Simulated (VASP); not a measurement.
Here is a VASP 6.6.1 calculation.

Contents of INCAR:

```
SYSTEM = Si2Mo
PREC = Accurate
ENCUT = 520
EDIFF = 1E-6
ISMEAR = 0
SIGMA = 0.15
LREAL = .False.
LASPH = .True.
NELM = 100
ALGO = Normal
ISIF = 2
LWAVE = .False.
LCHARG = .True.
GGA = PS
LELF = .True.
LVHAR = .True.
NBANDS = 18
```

Contents of KPOINTS:

```
regular mesh
0
Gamma
  20 20 20
  0 0 0
```

Contents of POSCAR:

```
Si2Mo
1.0
   -1.6548489007      1.5352212693      3.9106920018
    1.6548489007     -1.5352212693      3.9106920018
    1.6548489007      1.5352212693     -3.9106920018
Si Mo
2 1
Direct
    0.3350596647      0.3350596647      0.0000000000
    0.6649403353      0.6649403353      0.0000000000
    0.0000000000      0.0000000000      0.0000000000
```

Potentials or basis: VASP PAW PBE potentials, release 64 (Si, Mo_sv).

Launch:

```bash
$ cat potpaw_PBE.64/Si/POTCAR potpaw_PBE.64/Mo_sv/POTCAR > POTCAR
$ mpirun -np 1 vasp_std > vasp.out
```

Question: What does it give for the band gap on the k mesh?

Answer: Zero (bands 11 and 12 overlap by 0.77 eV).

Question: Estimate the pressure.

Answer: 0.9 GPa.

Stress tensor (GPa, compression positive):
```
-9.75  0.00  0.00
 0.00 11.88  0.00
 0.00  0.00  0.62
```

Caveat: the cell differs from its parent crystal (strain +0.0375 x Voigt [1, -1, 0, 0, 0, 0]); the stress differs along the axes, from -10 to 12 GPa; the PAW data sets were made with another functional, which shifts forces and pressure a little.

Cost: the PBEsol single point behind this (3 atoms in its input) needed 25 min (wall time) on one MPI rank of Intel Xeon Platinum 8259CL (Skylake/Cascade Lake). The host was shared with other jobs.
